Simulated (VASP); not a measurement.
# ZrN (Fm-3m) in VASP: settings compared, part 2 of 2

VASP 6.6.1. Earlier steps stand in the parts before.

## 4. Single point, BLYP

INCAR reads:

```
SYSTEM = ZrN
PREC = Accurate
ENCUT = 600
EDIFF = 1E-6
ISMEAR = 1
SIGMA = 0.05
LREAL = .False.
LASPH = .True.
NELM = 120
ALGO = Normal
ISIF = 2
LWAVE = .False.
LCHARG = .True.
GGA = B5
ALDAX = 1.0
AGGAX = 1.0
AGGAC = 1.0
ALDAC = 0.0
LELF = .True.
LVHAR = .True.
NBANDS = 16
GGA_COMPAT = .False.
```

KPOINTS reads:

```
Automatic mesh
0
Gamma
  11 11 11
  0 0 0
```

POSCAR reads:

```
ZrN
1.0
    0.0000000000      2.3000000000      2.3000000000
    2.3000000000      0.0000000000      2.3000000000
    2.3000000000      2.3000000000      0.0000000000
Zr N
1 1
Direct
    0.5000000000      0.5000000000      0.5000000000
    0.0000000000      0.0000000000      0.0000000000
```

Potentials or basis: VASP PAW PBE potentials, release 64 (Zr_sv, N).

Command:

```sh
$ cat potpaw_PBE.64/Zr_sv/POTCAR potpaw_PBE.64/N/POTCAR > POTCAR
$ mpirun -np 1 vasp_std > vasp.out
```

OUTCAR:

```text
SYSTEM = ZrN
   PREC = Accurate
   ENCUT = 600
   EDIFF = 1E-6
   ISMEAR = 1
   LREAL = .False.
   LASPH = .True.
   NELM = 120
   ISIF = 2
   GGA = B5

 ion  position               nearest neighbor table
   1  0.500  0.500  0.500-   2 2.30   2 2.30   2 2.30   2 2.30   2 2.30   2 2.30
   2  0.000  0.000  0.000-   1 2.30   1 2.30   1 2.30   1 2.30   1 2.30   1 2.30

  LATTYP: Found a face centered cubic cell.
 ALAT       =     4.6000000000

  Lattice vectors:

 A1 = (   0.0000000000,   2.3000000000,   2.3000000000)
 A2 = (   2.3000000000,   0.0000000000,   2.3000000000)
 A3 = (   2.3000000000,   2.3000000000,   0.0000000000)

Analysis of symmetry for initial positions (statically):
=====================================================================
 Subroutine PRICEL returns:
 Original cell was already a primitive cell.

 Routine SETGRP: Setting up the symmetry group for a
 face centered cubic supercell.

 Subroutine GETGRP returns: Found 48 space group operations
 (whereof 48 operations were pure point group operations)
 out of a pool of 48 trial point group operations.

The static configuration has the point symmetry O_h .

[... 156 lines left out ...]
  ---------------------------------------------------
  free energy    TOTEN  =       -18.78160482 eV

  energy without entropy =      -18.78135816  energy(sigma->0) =      -18.78152260

 E-fermi :  12.3133     XC(G=0): -11.7882

 val. band max:       12.2928383952   @ k =  -0.3636   0.3636   0.0909
 cond. band min:      12.3161488219   @ k =  -0.0909   0.0909   0.0000
 fundamental gap:      0.0233104268
 Fermi energy:        12.3133392234

 k-point     1 :       0.0000    0.0000    0.0000
  band No.  band energies     occupation
      1     -37.2949      2.00000
      2     -15.0084      2.00000
      3     -15.0084      2.00000
      4     -15.0084      2.00000
      5      -3.8050      2.00000
      6       9.6709      2.00000
[... 433 lines left out ...]
      3     -15.2266      2.00000
      4     -15.0422      2.00000
      5      -2.6201      2.00000
      6       6.3448      2.00000
[... 8 lines left out ...]
     15      25.2771      0.00000
     16      26.3199      0.00000

 [... further k-points ...]
[... 5 lines left out ...]
  --------------------------------------------------------------------------------------
  -------------------------------------------------------------------------------------
  Total        1.2120470      1.2120470      1.2120470      0.0000000     -0.0000000      0.0000000
  in kB       79.8025070     79.8025070     79.8025070      0.0000000     -0.0000000      0.0000000
  external PRESSURE =      79.8025070 kB  Pullay stress =       0.0000000 kB

 VOLUME and BASIS-vectors are now :
 -----------------------------------------------------------------------------
  energy-cutoff  :      600.00
  volume of cell :       24.33
      direct lattice vectors                 reciprocal lattice vectors
     0.000000000  2.300000000  2.300000000    -0.217391304  0.217391304  0.217391304
     2.300000000  0.000000000  2.300000000     0.217391304 -0.217391304  0.217391304
     2.300000000  2.300000000  0.000000000     0.217391304  0.217391304 -0.217391304

 POSITION                                       TOTAL-FORCE (eV/Angst)
 -----------------------------------------------------------------------------------
      2.30000      2.30000      2.30000         0.000000      0.000000      0.000000
      0.00000      0.00000      0.00000         0.000000      0.000000      0.000000
 -----------------------------------------------------------------------------------
    total drift:                                0.000000      0.000000      0.000000

  FREE ENERGIE OF THE ION-ELECTRON SYSTEM (eV)
  ---------------------------------------------------
  free  energy   TOTEN  =       -18.7816048155 eV

  energy  without entropy=      -18.7813581595  energy(sigma->0) =      -18.78152260
```

OSZICAR:

```text
N       E                     dE             d eps       ncg     rms          rms(c)
DAV:   1     0.126151159862E+03    0.12615E+03   -0.95934E+03  1792   0.117E+03
DAV:   2    -0.160346535650E+02   -0.14219E+03   -0.13296E+03  2248   0.324E+02
DAV:   3    -0.228074315387E+02   -0.67728E+01   -0.67224E+01  3088   0.639E+01
DAV:   4    -0.228791509541E+02   -0.71719E-01   -0.71708E-01  2056   0.524E+00
DAV:   5    -0.228798681625E+02   -0.71721E-03   -0.71720E-03  2432   0.422E-01    0.211E+01
DAV:   6    -0.189700554999E+02    0.39098E+01   -0.90023E+00  2080   0.282E+01    0.774E+00
DAV:   7    -0.188068535653E+02    0.16320E+00   -0.64506E-01  2112   0.760E+00    0.656E+00
DAV:   8    -0.188083329857E+02   -0.14794E-02   -0.30247E-01  2384   0.503E+00    0.507E+00
DAV:   9    -0.187811492256E+02    0.27184E-01   -0.67283E-02  1968   0.246E+00    0.650E-01
DAV:  10    -0.187816303679E+02   -0.48114E-03   -0.16807E-03  2328   0.422E-01    0.133E-01
DAV:  11    -0.187816047507E+02    0.25617E-04   -0.73899E-05  2280   0.835E-02    0.711E-02
DAV:  12    -0.187816051654E+02   -0.41469E-06   -0.17555E-05  2160   0.329E-02    0.755E-03
DAV:  13    -0.187816048155E+02    0.34994E-06   -0.57397E-07  1552   0.709E-03
   1 F= -.18781605E+02 E0= -.18781523E+02  d E =-.246656E-03
```

stdout:

```text
POSCAR found type information on POSCAR ZrN
 POSCAR found :  2 types and       2 ions
 scaLAPACK will be used
 -----------------------------------------------------------------------------
|                                                                             |
|                                                                             |
|     You enforced a specific xc type in the INCAR file but a different       |
|     I HOPE YOU KNOW WHAT YOU ARE DOING!                                     |
|                                                                             |
 -----------------------------------------------------------------------------

 LDA part: xc-table for (Slater(with rela. corr.)+VWN5), standard interpolation
 POSCAR, INCAR and KPOINTS ok, starting setup
 FFT: planning ... GRIDC
 FFT: planning ... GRID_SOFT
 FFT: planning ... GRID
 WAVECAR not read
 entering main loop
```

It took 28 s on 1 thread of Intel Xeon 8259CL, shared host; peak memory 0.18 GiB.

Results:

```yaml
Free_energy: -18.7816 eV
Pressure: 8.0 GPa
Band_gap_on_the_k_mesh: zero (an odd number of electrons rules out a gap without spin polarisation)
```

Levels at points of the mesh, in eV from the Fermi level:
| k point | band 5 | band 6 | band 7 | band 8 | band 9 | band 10 | band 11 | band 12 | band 13 | band 14 |
| --- | --- | --- | --- | --- | --- | --- | --- | --- | --- | --- |
| (0.00, 0.00, 0.00) | -16.12 | -2.64 | -2.64 | -2.64 | -0.37 | -0.37 | -0.37 | 1.57 | 1.57 | 3.12 |

Caveat: the cell stands under pressure; the PAW data sets were made with another functional, which shifts forces and pressure a little; an odd number of electrons without spin polarisation forces a metal; a magnetic or distorted state may lie lower.

## 5. Single point, RPBE

INCAR reads:

```
SYSTEM = ZrN
ALGO = Normal
EDIFF = 1E-6
ENCUT = 600
GGA = RP
GGA_COMPAT = .False.
ISIF = 2
ISMEAR = 1
LASPH = .True.
LCHARG = .True.
LELF = .True.
LREAL = .False.
LVHAR = .True.
LWAVE = .False.
NBANDS = 16
NELM = 120
PREC = Accurate
SIGMA = 0.05
```

KPOINTS reads:

```
k-points
0
Gamma
  11 11 11
  0 0 0
```

POSCAR is that of step 4.

Command:

```sh
$ cat potpaw_PBE.64/Zr_sv/POTCAR potpaw_PBE.64/N/POTCAR > POTCAR
$ mpirun -np 1 vasp_std > vasp.out
```

Wall time 24 s (1 thread of Intel Xeon 8259CL, shared host); peak memory 0.17 GiB.

It converged, with:

| Quantity | Value |
| --- | --- |
| Free energy | -19.3905 eV |
| Pressure | 3.1 GPa |
| Band gap on the k mesh | zero (an odd number of electrons rules out a gap without spin polarisation) |

Levels at points of the mesh, in eV from the Fermi level:
| k point | band 7 | band 8 | band 9 | band 10 | band 11 | band 12 |
| --- | --- | --- | --- | --- | --- | --- |
| (0.00, 0.00, 0.00) | -2.60 | -2.60 | -0.34 | -0.34 | -0.34 | 1.61 |

Caveat: the cell stands under pressure; the PAW data sets were made with another functional, which shifts forces and pressure a little; an odd number of electrons without spin polarisation forces a metal; a magnetic or distorted state may lie lower.

## 6. Single point, r2SCAN

POSCAR is that of step 5.

INCAR.step1 reads:

```
PREC = Accurate
ENCUT = 660
ISMEAR = 1
SIGMA = 0.05
LREAL = F
LASPH = T
NELM = 120
NBANDS = 16
GGA = PE
ALGO = Normal
EDIFF = 1E-5
LWAVE = T
LCHARG = F
GGA_COMPAT = F
```

INCAR.step2 reads:

```
PREC = Accurate
ENCUT = 660
EDIFF = 1E-6
ISMEAR = 1
SIGMA = 0.05
LREAL = F
LASPH = T
NELM = 120
ALGO = Normal
ISIF = 2
LWAVE = F
LCHARG = F
METAGGA = R2SCAN
LMIXTAU = T
NBANDS = 16
ISTART = 1
GGA_COMPAT = F
```

KPOINTS reads:

```
Automatic mesh
0
Gamma
  11 11 11
```

Potentials or basis: VASP PAW PBE potentials, release 64 (Zr_sv, N).

Command:

```sh
$ cat potpaw_PBE.64/Zr_sv/POTCAR potpaw_PBE.64/N/POTCAR > POTCAR
$ cp INCAR.step1 INCAR
$ mpirun -np 1 vasp_std > vasp.out
$ cp INCAR.step2 INCAR
$ mpirun -np 1 vasp_std > vasp.out
```

OUTCAR:

```text
PREC = Accurate
   ENCUT = 660
   EDIFF = 1E-6
   ISMEAR = 1
   LREAL = F
   LASPH = T
   NELM = 120
   ISIF = 2
   METAGGA = R2SCAN
   ISTART = 1

 ion  position               nearest neighbor table
   1  0.500  0.500  0.500-   2 2.30   2 2.30   2 2.30   2 2.30   2 2.30   2 2.30
   2  0.000  0.000  0.000-   1 2.30   1 2.30   1 2.30   1 2.30   1 2.30   1 2.30

  LATTYP: Found a face centered cubic cell.
 ALAT       =     4.6000000000

  Lattice vectors:

 A1 = (   0.0000000000,   2.3000000000,   2.3000000000)
 A2 = (   2.3000000000,   0.0000000000,   2.3000000000)
 A3 = (   2.3000000000,   2.3000000000,   0.0000000000)

Analysis of symmetry for initial positions (statically):
=====================================================================
 Subroutine PRICEL returns:
 Original cell was already a primitive cell.

 Routine SETGRP: Setting up the symmetry group for a
 face centered cubic supercell.

 Subroutine GETGRP returns: Found 48 space group operations
 (whereof 48 operations were pure point group operations)
 out of a pool of 48 trial point group operations.

The static configuration has the point symmetry O_h .

Analysis of symmetry for dynamics (positions and initial velocities):
=====================================================================
 Subroutine PRICEL returns:
 Original cell was already a primitive cell.

 Routine SETGRP: Setting up the symmetry group for a
 face centered cubic supercell.

 Subroutine GETGRP returns: Found 48 space group operations
 (whereof 48 operations were pure point group operations)
 out of a pool of 48 trial point group operations.

The dynamic configuration has the point symmetry O_h .

 Subroutine INISYM returns: Found 48 space group operations
 (whereof 48 operations are pure point group operations),
[... 105 lines left out ...]
   TEBEG  =    0.0;   TEEND  =   0.0 temperature during run
   PSTRESS=    0.0 pullay stress
   NELECT =      17.0000    total number of electrons
   NUPDOWN=      -1.0000    fix difference up-down
   EMIN   =  10.00;   EMAX   =-10.00  energy-range for DOS
   EFERMI =   0.00;   METHOD = LEGACY
   ISMEAR =     1;   SIGMA  =   0.05  broadening in eV -4-tet -1-fermi 0-gaus
   EFERMI_NEDOS =   21; number of points for ismear=-14 and -15
   IALGO  =     38    algorithm
   IMIX   =      4    mixing-type and parameters
     AMIX     =   0.40;   BMIX     =  1.00
     AMIX_MAG =   1.60;   BMIX_MAG =  1.00
  volume/ion in A,a.u.               =      12.17        82.11
  Fermi-wavevector in a.u.,A,eV,Ry     =   1.452624  2.745062 28.709889  2.110117
  Thomas-Fermi vector in A             =   2.569985
   LORBIT       =      0    0 simple, 1 ext, 2 COOP (PROOUT), +10 PAW based schemes
   METAGGA = R2SCAN    functional components
   LHFCALC =     F    Hartree Fock is set to
   AEXX    =    0.0000 exact exchange contribution
   IVDW    =     0    specifies the selected vdW correction
   LEPSILON=     F    determine dielectric tensor
   LRPA    =     F    only Hartree local field effects (RPA)
 non-spin polarized calculation
 Methfessel and Paxton  Order N= 1 SIGMA  =   0.05
  energy-cutoff  :      660.00
  volume of cell :       24.33
 maximum number of plane-waves:       950
   NGX = 13   NGY = 13   NGZ = 13

 number of electron      17.0000000 magnetization

 Free energy of the ion-electron system (eV)
  ---------------------------------------------------
  ext. energy  EPLUGINS =         0.00000000
  ---------------------------------------------------
  free energy    TOTEN  =       -35.82861768 eV

  energy without entropy =      -35.82845902  energy(sigma->0) =      -35.82856479

 E-fermi :  11.9964     XC(G=0): -13.2448

 val. band max:       11.9913254356   @ k =  -0.0909   0.0909   0.0000
 cond. band min:      12.0056986734   @ k =  -0.0909   0.0909   0.0000
 fundamental gap:      0.0143732378
 Fermi energy:        11.9963829199

 k-point     1 :       0.0000    0.0000    0.0000
  band No.  band energies     occupation
      1     -39.4478      2.00000
      2     -16.3760      2.00000
      3     -16.3760      2.00000
      4     -16.3760      2.00000
      5      -5.3382      2.00000
      6       9.0431      2.00000
[... 433 lines left out ...]
      3     -16.6014      2.00000
      4     -16.4078      2.00000
      5      -4.1080      2.00000
      6       5.5802      2.00000
[... 8 lines left out ...]
     15      25.1773      0.00000
     16      26.5266      0.00000

 [... further k-points ...]
[... 5 lines left out ...]
  --------------------------------------------------------------------------------------
  -------------------------------------------------------------------------------------
  Total       -0.3016226     -0.3016226     -0.3016226     -0.0000000      0.0000000      0.0000000
  in kB      -19.8591647    -19.8591647    -19.8591647     -0.0000000      0.0000000      0.0000000
  external PRESSURE =     -19.8591647 kB  Pullay stress =       0.0000000 kB

 VOLUME and BASIS-vectors are now :
 -----------------------------------------------------------------------------
  energy-cutoff  :      660.00
  volume of cell :       24.33
      direct lattice vectors                 reciprocal lattice vectors
     0.000000000  2.300000000  2.300000000    -0.217391304  0.217391304  0.217391304
     2.300000000  0.000000000  2.300000000     0.217391304 -0.217391304  0.217391304
     2.300000000  2.300000000  0.000000000     0.217391304  0.217391304 -0.217391304

 POSITION                                       TOTAL-FORCE (eV/Angst)
 -----------------------------------------------------------------------------------
      2.30000      2.30000      2.30000        -0.000000      0.000000      0.000000
      0.00000      0.00000      0.00000         0.000000     -0.000000     -0.000000
 -----------------------------------------------------------------------------------
    total drift:                                0.000000      0.000000      0.000000

  FREE ENERGIE OF THE ION-ELECTRON SYSTEM (eV)
  ---------------------------------------------------
  free  energy   TOTEN  =       -35.8286176811 eV

  energy  without entropy=      -35.8284590173  energy(sigma->0) =      -35.82856479
```

OUTCAR.step1:

```text
PREC = Accurate
   ENCUT = 660
   ISMEAR = 1
   LREAL = F
   LASPH = T
[... 676 lines left out ...]
 -----------------------------------------------------------------------------------
      2.30000      2.30000      2.30000        -0.000000     -0.000000     -0.000000
      0.00000      0.00000      0.00000         0.000000      0.000000      0.000000
 -----------------------------------------------------------------------------------
    total drift:                                0.000000      0.000000      0.000000

  FREE ENERGIE OF THE ION-ELECTRON SYSTEM (eV)
  ---------------------------------------------------
  free  energy   TOTEN  =       -20.3679417947 eV

  energy  without entropy=      -20.3676685730  energy(sigma->0) =      -20.36785072
```

It took 78 s on 1 thread of Intel Xeon 8259CL, shared host; peak memory 0.19 GiB.

What came out:

```yaml
Free_energy: -35.8286 eV
Pressure: -2.0 GPa
Band_gap_on_the_k_mesh: zero (an odd number of electrons rules out a gap without spin polarisation)
```

Caveat: the PAW data sets were made with another functional, which shifts forces and pressure a little; an odd number of electrons without spin polarisation forces a metal; a magnetic or distorted state may lie lower.

## 7. Overview

| level | potentials or basis | cutoff (eV) | gap on the mesh (eV) | pressure (GPa) |
| --- | --- | --- | --- | --- |
| LDA | VASP PAW LDA potentials, release 64 (Zr_sv, N) | 600 | none | -12.0 |
| PBE | VASP PAW PBE potentials, release 64 (Zr_sv, N) | 600 | none | -0.7 |
| BLYP | VASP PAW PBE potentials, release 64 (Zr_sv, N) | 600 | none | 8.0 |
| RPBE | VASP PAW PBE potentials, release 64 (Zr_sv, N) | 600 | none | 3.1 |
| r2SCAN | VASP PAW PBE potentials, release 64 (Zr_sv, N) | 660 | none | -2.0 |

Alike in all rows: task single point; no spin polarisation; cell as given; k mesh 11 × 11 × 11; smearing methfessel-paxton 0.05 eV.

Caveats: an odd number of electrons without spin polarisation forces a metal; a magnetic or distorted state may lie lower; the PAW data sets were made with another functional, which shifts forces and pressure a little (at least some runs); the cell stands under pressure (at least some runs); the cell stands under tension (at least some runs).

Total energies depend on the potentials used, so only differences within one code and one set of settings carry meaning.

The gap in the log of VASP goes by the Fermi energy; the results here count the filled bands.